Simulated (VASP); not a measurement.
Runs of VASP 6.6.1 on La. The structure is that of space group P6_3/mmc (No. 194), or close to it. The cells are those of the table. 

| task | cell | cutoff (eV) | gap on the mesh (eV) | pressure (GPa) |
| --- | --- | --- | --- | --- |
| single point | a = 3.639, b = 3.639, c = 5.973 Å, angles 90.0, 90.0, 120.0°, 2 atoms | 520 | none | 2.7 |
| single point | a = 3.681, b = 3.681, c = 6.029 Å, angles 90.0, 90.0, 120.0°, 2 atoms | 520 | none | 1.7 |
| single point | a = 3.858, b = 3.858, c = 6.190 Å, angles 90.0, 90.0, 120.0°, 2 atoms | 520 | none | (a) |
| single point | a = 3.906, b = 3.906, c = 6.267 Å, angles 90.0, 90.0, 120.0°, 2 atoms | 520 | none | -2.1 |
| single point | a = 3.733, b = 3.733, c = 6.048 Å, angles 90.0, 90.0, 120.0°, 2 atoms | 520 | none | (b) |
| single point | a = 3.587, b = 3.587, c = 5.942 Å, angles 90.0, 90.0, 120.0°, 2 atoms | 520 | none | 3.8 |
| single point | a = 3.750, b = 3.750, c = 6.070 Å, angles 90.0, 90.0, 120.0°, 2 atoms | 520 | none | 0.5 |
| relaxation of shape and atoms at fixed volume | relaxed from a = 3.598, b = 3.598, c = 5.906 Å, angles 90.0, 90.0, 120.0°, 2 atoms | 600 | none | 3.8 |

Alike in all rows: level PBE; potentials or basis VASP PAW PBE potentials, release 64 (La); no spin polarisation; k mesh 15 × 15 × 8; smearing gaussian 0.1 eV.

Task: Estimate the missing entries.

Result: (a) -1.3; (b) 0.9.

Caveats: spin-orbit coupling is left out, which moves the levels of the heavy elements; the cell stands under pressure (at least some runs).

A k mesh can miss the band edges, and the runs leave out spin-orbit coupling on La.

A gap of «none» marks levels without a gap at the run's occupations.

Wall-clock times with 2 atoms in the input: PBE single point (7 runs), 7.8 to 19 min each; PBE cell relaxation, 14 min. They ran on one MPI rank of Intel Xeon Platinum 8259CL (Skylake/Cascade Lake). Launch command: `mpirun -np 1 vasp_std > vasp.out`. Each time covers all that its run computed. The hosts were shared with other jobs.
